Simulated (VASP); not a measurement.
Runs of VASP 6.6.1 on Zn. The structure is that of space group Im-3m (No. 229), or close to it. The cells are those of the table. This isn't the form of Zn at room conditions, which is hcp.

```tsv
task	cell	k mesh	gap on the mesh (eV)	pressure (GPa)	relaxed volume (Å³/atom)
relaxation of cell and atoms	relaxed from a = 2.718 Å, angles 109.5°, 1 atom	8 × 8 × 8	none	0.3	13.51
single point	a = 2.596 Å, angles 109.5°, 1 atom	8 × 8 × 8	none	0.7	-
single point	a = 2.608 Å, angles 109.5°, 1 atom	20 × 20 × 20	none	0.7	-
relaxation of cell and atoms	relaxed from a = 2.596 Å, angles 109.5°, 1 atom	20 × 20 × 20	none	0.0	(a)
```

Alike in all rows: level LDA; potentials or basis VASP PAW LDA potentials, release 64 (Zn); no spin polarisation; cutoff (eV) 500; smearing gaussian 0.1 eV.

**Question.** Estimate the missing entries.

**Answer.** (a) 13.74.

Caveats: some runs use coarse meshes.

A gap of «none» marks levels without a gap at the run's occupations.

Wall time of the runs: LDA single point (2 runs), 4 to 28 s each; LDA cell relaxation (2 runs), 14 to 40 s each. They ran on one MPI rank of AMD EPYC (Zen 3) or Intel Xeon 8481C. Launch command: `mpirun -np 1 vasp_std > vasp.out`. This isn't a like-for-like benchmark. The hosts were shared with other jobs.
